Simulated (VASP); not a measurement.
Write the native input for VASP 6.6.1 that does the following.

```yaml
Task: single point
Functional: PBEsol
Potentials_or_basis: VASP PAW PBE potentials, release 64 (Zr_sv, Si)
Cutoff: 520 eV
k_mesh: 6 × 6 × 12
Occupations: gaussian, width 0.15 eV
Spin: no spin polarisation
Dipole_correction: no
Further_INCAR_settings: ALGO = Fast; EDIFF = 1e-06; NBANDS = 55
```

The structure of Zr3Si2 lies in POSCAR:

```
Zr3Si2
1.0
    7.0655778271      0.0000000000      0.0000000000
    0.0000000000      7.0655778271      0.0000000000
    0.0000000000      0.0000000000      3.6444907296
Zr Si
6 4
Direct
    0.1744786434      0.6744786434      0.5000000000
    0.8255213566      0.3255213566      0.5000000000
    0.3255213566      0.1744786434      0.5000000000
    0.6744786434      0.8255213566      0.5000000000
    0.0000000000      0.0000000000     -0.0082316028
    0.5000000000      0.5000000000      0.0082316028
    0.6223900186      0.1223900186      0.0000000000
    0.3776099814      0.8776099814      0.0000000000
    0.8776099814      0.6223900186      0.0000000000
    0.1223900186      0.3776099814      0.0000000000
```

This cell differs from its parent crystal: atoms displaced along a vibrational mode.

The input as run:

INCAR

```
SYSTEM = Zr3Si2
PREC = Accurate ; ENCUT = 520
EDIFF = 1E-6 ; ISMEAR = 0
SIGMA = 0.15 ; LREAL = .False.
LASPH = .True. ; NELM = 100
ALGO = Fast ; ISIF = 2
LWAVE = .False. ; LCHARG = .False.
GGA = PS ; NBANDS = 55
```

KPOINTS

```
Automatic mesh
0
Gamma
  6 6 12
  0 0 0
```

Potentials or basis: VASP PAW PBE potentials, release 64 (Zr_sv, Si).

Command:

```bash
$ cat potpaw_PBE.64/Zr_sv/POTCAR potpaw_PBE.64/Si/POTCAR > POTCAR
$ mpirun -np 1 vasp_std > vasp.out
```

It gave:

- Pressure: 0.2 GPa
- Largest force: 0.169 eV/Å
- Band gap on the k mesh: zero (bands 44 and 45 overlap by 1.24 eV)

Caveat: the cell differs from its parent crystal (atoms displaced along a vibrational mode); the PAW data sets were made with another functional, which shifts forces and pressure a little.

Run time: 23 min on 1 thread of Intel(R) Xeon(R) Platinum 8559C (Emerald Rapids), with other jobs on the host, peak memory 0.61 GiB.
